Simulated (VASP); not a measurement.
La2SnO:

```
CELL_PARAMETERS angstrom
4.20385 0.00000 0.00000
0.00000 4.20385 0.00000
0.00000 0.00000 5.93111
ATOMIC_POSITIONS crystal
La 0.00000 0.00000 0.00000
La 0.50000 0.50000 0.50000
Sn 0.50000 0.50000 0.00000
O 0.00000 0.00000 0.50000
```

The cell was generated, and may not be a known phase.

* Program: VASP 6.6.1
* Task: relaxation of cell and atoms
* Functional: PBE
* Potentials or basis: VASP PAW PBE potentials, release 64 (La, Sn_d, O)
* Cutoff: 600 eV
* k mesh: 3 × 3 × 3
* Occupations: gaussian, width 0.15 eV
* Spin: no spin polarisation

At the start: pressure 3.9 GPa; volume 26.20 Å³/atom.

**Question.** How do energy, volume and symmetry change on relaxing?

**Answer.** Over 3 steps the energy falls by 19.2 meV/atom and the volume is 27.79 Å³/atom (+6.1 %); space group P4/mmm (No. 123, to 0.1 Å) before and after.

Step by step:
| step | energy change (eV) | largest force (eV/Å) | pressure (GPa) | volume (Å³) |
| --- | --- | --- | --- | --- |
| 1 | 0.0000 | 0.0000 | 3.88 | 104.82 |
| 2 | -0.0570 | 0.0000 | -1.77 | 114.73 |
| 3 | -0.0769 | 0.0000 | -0.06 | 111.18 |

Final structure:
```xyz
4
Lattice="4.2729 0.0000 0.0000 0.0000 4.2729 0.0000 0.0000 0.0000 6.0895" Properties=species:S:1:pos:R:3 pbc="T T T"
La    0.0000    0.0000    0.0000
La    2.1365    2.1365    3.0447
Sn    2.1365    2.1365    0.0000
O     0.0000    0.0000    3.0447
```

Caveat: the k points lie up to 0.49 Å⁻¹ apart in the final cell, too coarse for converged energies and pressures of a metal.

Time and hardware: the PBE cell relaxation behind this (4 atoms in its input) took 2 min of wall time on one MPI rank of Intel Xeon 8481C. Launch command: `mpirun -np 1 vasp_std > vasp.out`. The host was shared with other jobs, which can slow a run.
